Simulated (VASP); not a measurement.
# AgS (F-43m) in VASP: single point with PBEsol+U

Aim: the single point of AgS with PBEsol+U.

Everything below comes from runs of VASP 6.6.1. Logs are shortened: lines on timing, memory, paths and dates and some standing lists are left out, and cuts for length are marked.

## 1. The cell of the first run

Symmetry: F-43m, No. 216, cubic system. Conventional cell: a = 5.429 Å, b = 5.429 Å, c = 5.429 Å, α = 90.00°, β = 90.00°, γ = 90.00°. Within 3.1 Å of Ag (site symmetry -43m) lie 4 S at 2.35 Å. Within 3.1 Å of S (site symmetry -43m) lie 4 Ag at 2.35 Å.

## 2. Single point, PBEsol+U, non-collinear spin, zero start, spin-orbit coupling

Input file INCAR:

```
PREC = Accurate ; ENCUT = 500
EDIFF = 1E-6 ; ISMEAR = -1
SIGMA = 0.1 ; LREAL = F
LASPH = T ; NELM = 200
ALGO = Normal ; ISIF = 2
LWAVE = F ; LCHARG = F
MAGMOM = 0 0 0 0 0 0 ; LORBIT = 11
LSORBIT = T ; GGA_COMPAT = F
LORBMOM = T ; LMAXMIX = 4
LDAU = T ; LDAUTYPE = 2
LDAUL = 2 -1 ; LDAUU = 4 0
LDAUJ = 0 0 ; LDAUPRINT = 1
GGA = PS ; NBANDS = 29
```

Input file KPOINTS:

```
regular mesh
0
Gamma
  6 6 6
```

Input file POSCAR:

```
AgS
1.0
    0.0000000000      2.7146330000      2.7146330000
    2.7146330000      0.0000000000      2.7146330000
    2.7146330000      2.7146330000      0.0000000000
Ag S
1 1
Direct
    0.0000000000      0.0000000000      0.0000000000
    0.2500000000      0.2500000000      0.2500000000
```

Potentials or basis: VASP PAW PBE potentials, release 64 (Ag, S).

Launch:

```sh
$ cat potpaw_PBE.64/Ag/POTCAR potpaw_PBE.64/S/POTCAR > POTCAR
$ mpirun -np 1 vasp_ncl > vasp.out
```

OUTCAR:

```text
PREC = Accurate
   ENCUT = 500
   EDIFF = 1E-6
   ISMEAR = -1
   LREAL = F
   LASPH = T
   NELM = 200
   ISIF = 2
   LORBIT = 11
   LSORBIT = T
   GGA = PS

 ion  position               nearest neighbor table
   1  0.000  0.000  0.000-   2 2.35   2 2.35   2 2.35   2 2.35
   2  0.250  0.250  0.250-   1 2.35   1 2.35   1 2.35   1 2.35

  LATTYP: Found a face centered cubic cell.
 ALAT       =     5.4292660000

  Lattice vectors:

 A1 = (   0.0000000000,   2.7146330000,   2.7146330000)
 A2 = (   2.7146330000,   0.0000000000,   2.7146330000)
 A3 = (   2.7146330000,   2.7146330000,   0.0000000000)

Analysis of symmetry for initial positions (statically):
=====================================================================
 Subroutine PRICEL returns:
 Original cell was already a primitive cell.

 Routine SETGRP: Setting up the symmetry group for a
 face centered cubic supercell.

 Subroutine GETGRP returns: Found 24 space group operations
 (whereof 24 operations were pure point group operations)
 out of a pool of 48 trial point group operations.

The static configuration has the point symmetry T_d .

Analysis of symmetry for dynamics (positions and initial velocities):
=====================================================================
 Subroutine PRICEL returns:
 Original cell was already a primitive cell.

 Routine SETGRP: Setting up the symmetry group for a
 face centered cubic supercell.

 Subroutine GETGRP returns: Found 24 space group operations
 (whereof 24 operations were pure point group operations)
 out of a pool of 48 trial point group operations.

The dynamic configuration has the point symmetry T_d .

Analysis of structural, dynamic, and magnetic symmetry:
=====================================================================
 Subroutine PRICEL returns:
 Original cell was already a primitive cell.

 Routine SETGRP: Setting up the symmetry group for a
 face centered cubic supercell.

 Subroutine GETGRP returns: Found 24 space group operations
 (whereof 24 operations were pure point group operations)
 out of a pool of 48 trial point group operations.

The overall configuration has the point symmetry T_d .

 Subroutine INISYM returns: Found 24 space group operations
 (whereof 24 operations are pure point group operations),
 and found     1 'primitive' translations

----------------------------------------------------------------------------------------

                                     Primitive cell

  volume of cell :      40.0095

  direct lattice vectors                    reciprocal lattice vectors
     0.000000000  2.714633000  2.714633000    -0.184186960  0.184186960  0.184186960
     2.714633000  0.000000000  2.714633000     0.184186960 -0.184186960  0.184186960
     2.714633000  2.714633000  0.000000000     0.184186960  0.184186960 -0.184186960

  length of vectors
     3.839070805  3.839070805  3.839070805     0.319021173  0.319021173  0.319021173

  position of ions in fractional coordinates (direct lattice)
     0.000000000  0.000000000  0.000000000
     0.250000000  0.250000000  0.250000000

  ion indices of the primitive-cell ions
   primitive index   ion index
                 1           1
                 2           2

----------------------------------------------------------------------------------------

 KPOINTS: regular mesh

Automatic generation of k-mesh.
 Grid dimensions read from file:
 generate k-points for:    6    6    6

 Generating k-lattice:
[... 149 lines left out ...]
  o =  0.9460  v =  0.2427 -0.0014 -0.0859 -0.0005 -0.0000  0.0079 -0.1190  0.0020 -0.0190 -0.0007      0.0000  0.0004 -0.0108 -0.0093  0.9496 -0.0002 -0.0190  0.0241 -0.1237 -0.0310
  o =  0.9460  v =  0.0088 -0.0982  0.0098  0.0094 -0.0000 -0.2421 -0.0061 -0.0296  0.0022  0.0220      0.0000 -0.0037  0.0075  0.1439  0.0346  0.0056  0.0022 -0.1034 -0.0028  0.9473

 number of electron      17.0000003 magnetization      -0.0000000      0.0000000      0.0000000

 Free energy of the ion-electron system (eV)
  ---------------------------------------------------
  ext. energy  EPLUGINS =         0.00000000
  ---------------------------------------------------
  free energy    TOTEN  =        -5.98642293 eV

  energy without entropy =       -5.93112051  energy(sigma->0) =       -5.95877172

 E-fermi :   4.7082     XC(G=0): -10.3903

 val. band max:        4.6647825353   @ k =  -0.3333  -0.1667   0.0000
 cond. band min:       4.7515173380   @ k =  -0.3333  -0.1667   0.0000
 fundamental gap:      0.0867348027
 Fermi energy:         4.7081929601

 k-point     1 :       0.0000    0.0000    0.0000
  band No.  band energies     occupation
      1      -8.5942      1.00000
      2      -8.5942      1.00000
      3      -1.8941      1.00000
      4      -1.8941      1.00000
      5      -1.8941      1.00000
      6      -1.8941      1.00000
[... 693 lines left out ...]
     28      18.5787      0.00000
     29      19.4431      0.00000

------------------------ aborting loop because EDIFF is reached ----------------------------------------

  FORCE on cell =-STRESS in cart. coord.  units (eV):
  Direction    XX          YY          ZZ          XY          YZ          ZX
  --------------------------------------------------------------------------------------
  -------------------------------------------------------------------------------------
  Total        1.6088948      1.6088948      1.6088948      0.0000000      0.0000000      0.0000000
  in kB       64.4280305     64.4280305     64.4280305      0.0000000      0.0000000      0.0000000
  external PRESSURE =      64.4280305 kB  Pullay stress =       0.0000000 kB

 VOLUME and BASIS-vectors are now :
 -----------------------------------------------------------------------------
  energy-cutoff  :      500.00
  volume of cell :       40.01
      direct lattice vectors                 reciprocal lattice vectors
     0.000000000  2.714633000  2.714633000    -0.184186960  0.184186960  0.184186960
     2.714633000  0.000000000  2.714633000     0.184186960 -0.184186960  0.184186960
     2.714633000  2.714633000  0.000000000     0.184186960  0.184186960 -0.184186960

 POSITION                                       TOTAL-FORCE (eV/Angst)
 -----------------------------------------------------------------------------------
      0.00000      0.00000      0.00000         0.000000     -0.000000     -0.000000
      1.35732      1.35732      1.35732        -0.000000      0.000000      0.000000
 -----------------------------------------------------------------------------------
    total drift:                               -0.000000     -0.000000     -0.000000

  FREE ENERGIE OF THE ION-ELECTRON SYSTEM (eV)
  ---------------------------------------------------
  free  energy   TOTEN  =        -5.9864229285 eV

  energy  without entropy=       -5.9311205118  energy(sigma->0) =       -5.95877172

 orbital moment (x)

 # of ion     p       d       tot
 ----------------------------------------
  1         0.000  -0.000  -0.000
  2        -0.000   0.000  -0.000
 ----------------------------------------
            0.000  -0.000  -0.000

 orbital moment (y)

 # of ion     p       d       tot
 ----------------------------------------
  1        -0.000  -0.000  -0.000
  2        -0.000   0.000  -0.000
 ----------------------------------------
           -0.000  -0.000  -0.000

 orbital moment (z)

 # of ion     p       d       tot
 ----------------------------------------
  1         0.000  -0.000  -0.000
  2         0.000   0.000   0.000
 ----------------------------------------
            0.000  -0.000  -0.000

 Spin-Orbit-Coupling matrix elements

 Ion:    1  E_soc:     -0.0615701
 l=   1
     0.0000000    -0.0027253    -0.0027253
    -0.0027253     0.0000000    -0.0027253
    -0.0027253    -0.0027253     0.0000000
 l=   2
     0.0000000    -0.0016895     0.0000000    -0.0016895    -0.0058468
    -0.0016895     0.0000000    -0.0043851    -0.0016895    -0.0014617
     0.0000000    -0.0043851     0.0000000    -0.0043851     0.0000000
    -0.0016895    -0.0016895    -0.0043851     0.0000000    -0.0014617
    -0.0058468    -0.0014617     0.0000000    -0.0014617     0.0000000
 l=   3
     0.0000000     0.0000000     0.0000000     0.0000000     0.0000000     0.0000000     0.0000000
     0.0000000     0.0000000     0.0000000     0.0000000     0.0000000     0.0000000     0.0000000
     0.0000000     0.0000000     0.0000000     0.0000000     0.0000000     0.0000000     0.0000000
     0.0000000     0.0000000     0.0000000     0.0000000     0.0000000     0.0000000     0.0000000
     0.0000000     0.0000000     0.0000000     0.0000000     0.0000000     0.0000000     0.0000000
     0.0000000     0.0000000     0.0000000     0.0000000     0.0000000     0.0000000     0.0000000
     0.0000000     0.0000000     0.0000000     0.0000000     0.0000000     0.0000000     0.0000000

 Ion:    2  E_soc:     -0.0007499
 l=   1
     0.0000000    -0.0001250    -0.0001250
    -0.0001250     0.0000000    -0.0001250
    -0.0001250    -0.0001250     0.0000000
 l=   2
     0.0000000     0.0000000     0.0000000     0.0000000     0.0000000
     0.0000000     0.0000000     0.0000000     0.0000000     0.0000000
     0.0000000     0.0000000     0.0000000     0.0000000     0.0000000
     0.0000000     0.0000000     0.0000000     0.0000000     0.0000000
     0.0000000     0.0000000     0.0000000     0.0000000     0.0000000
 l=   3
     0.0000000     0.0000000     0.0000000     0.0000000     0.0000000     0.0000000     0.0000000
     0.0000000     0.0000000     0.0000000     0.0000000     0.0000000     0.0000000     0.0000000
     0.0000000     0.0000000     0.0000000     0.0000000     0.0000000     0.0000000     0.0000000
     0.0000000     0.0000000     0.0000000     0.0000000     0.0000000     0.0000000     0.0000000
     0.0000000     0.0000000     0.0000000     0.0000000     0.0000000     0.0000000     0.0000000
     0.0000000     0.0000000     0.0000000     0.0000000     0.0000000     0.0000000     0.0000000
     0.0000000     0.0000000     0.0000000     0.0000000     0.0000000     0.0000000     0.0000000

 total charge

# of ion       s       p       d       tot
------------------------------------------
    1        0.430   0.443   9.318  10.192
    2        1.339   2.302   0.000   3.641
--------------------------------------------------
tot          1.770   2.745   9.318  13.833

 magnetization (x)

# of ion       s       p       d       tot
------------------------------------------
    1       -0.000  -0.000  -0.000  -0.000
    2        0.000  -0.000   0.000  -0.000
--------------------------------------------------
tot         -0.000  -0.000  -0.000  -0.000

 magnetization (y)

# of ion       s       p       d       tot
------------------------------------------
    1       -0.000  -0.000   0.000  -0.000
    2        0.000   0.000   0.000   0.000
--------------------------------------------------
tot         -0.000  -0.000   0.000  -0.000

 magnetization (z)

# of ion       s       p       d       tot
------------------------------------------
    1       -0.000  -0.000   0.000  -0.000
    2        0.000  -0.000   0.000   0.000
--------------------------------------------------
tot          0.000  -0.000   0.000   0.000
```

Run time: 54 s. Hardware: 1 thread of Intel Xeon (Emerald Rapids), shared host; peak memory 0.25 GiB.

What came out:

```yaml
Free_energy: -5.9864 eV
Pressure: 6.4 GPa
Net_moment: 0.00 μB per cell
Valence_electrons_inside_the_program's_atomic_spheres: Ag 10.19; S 3.64
```

Moments on the atoms (μB; x, y, z):
```
Ag  0.00 0.00 0.00
S   0.00 0.00 0.00
```

Caveat: the cell stands under pressure; the PAW data sets were made with another functional, which shifts forces and pressure a little.
